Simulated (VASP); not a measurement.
Set up this calculation in VASP 6.6.1, as the native input.

```
Task                   : single point
Functional             : PBEsol
Dispersion             : D3(BJ)
Potentials or basis    : VASP PAW PBE potentials, release 64 (Be, S, Se)
Cutoff                 : 520 eV
k mesh                 : 4 × 4 × 2
Occupations            : fermi-dirac, width 0.05 eV
Spin                   : no spin polarisation
Dipole correction      : no
Further INCAR settings : ALGO = Normal; EDIFF = 1e-06; NBANDS = 21
```

The structure of Be3Se2S lies in POSCAR:

```
Be3Se2S
1.0
    2.5644110000     -2.5644110000      0.0000000000
    0.0000000000      2.5644110000     -2.5644110000
    4.9591740000      4.9591740000      4.9591740000
Be S Se
3 1 2
Direct
    0.0019030000      0.0047710000      0.0033520000
    0.3447500000      0.6751500000      0.3102180000
    0.6687390000      0.3332800000      0.6540580000
    0.9904670000      0.9986650000      0.2309360000
    0.3390450000      0.6675550000      0.5720430000
    0.6581090000      0.3278380000      0.9143250000
```

The input as run:

INCAR

```
SYSTEM = Be3Se2S
PREC = Accurate ; ENCUT = 520
EDIFF = 1E-6 ; ISMEAR = -1
SIGMA = 0.05 ; LREAL = .False.
LASPH = .True. ; NELM = 120
ALGO = Normal ; ISIF = 2
LWAVE = .False. ; LCHARG = .False.
GGA = PS ; IVDW = 12
NBANDS = 21 ; GGA_COMPAT = .False.
```

KPOINTS

```
Automatic mesh
0
Gamma
  4 4 2
  0 0 0
```

Potentials or basis: VASP PAW PBE potentials, release 64 (Be, S, Se).

Command:

```console
$ cat potpaw_PBE.64/Be/POTCAR potpaw_PBE.64/S/POTCAR potpaw_PBE.64/Se/POTCAR > POTCAR
$ mpirun -np 1 vasp_std > vasp.out
```

It gave:

```
Pressure                   : -3.1 GPa
Largest force              : 1.620 eV/Å
Band gap on the k mesh     : 2.32 eV (least direct gap 3.63 eV)
Dispersion energy per atom : -0.247 eV
```

Caveat: the k points lie up to 0.50 Å⁻¹ apart; three body term missing; the PAW data sets were made with another functional, which shifts forces and pressure a little.

Run time: 17 s on 1 thread of Intel Xeon 8481C, with other jobs on the host, peak memory 0.24 GiB.
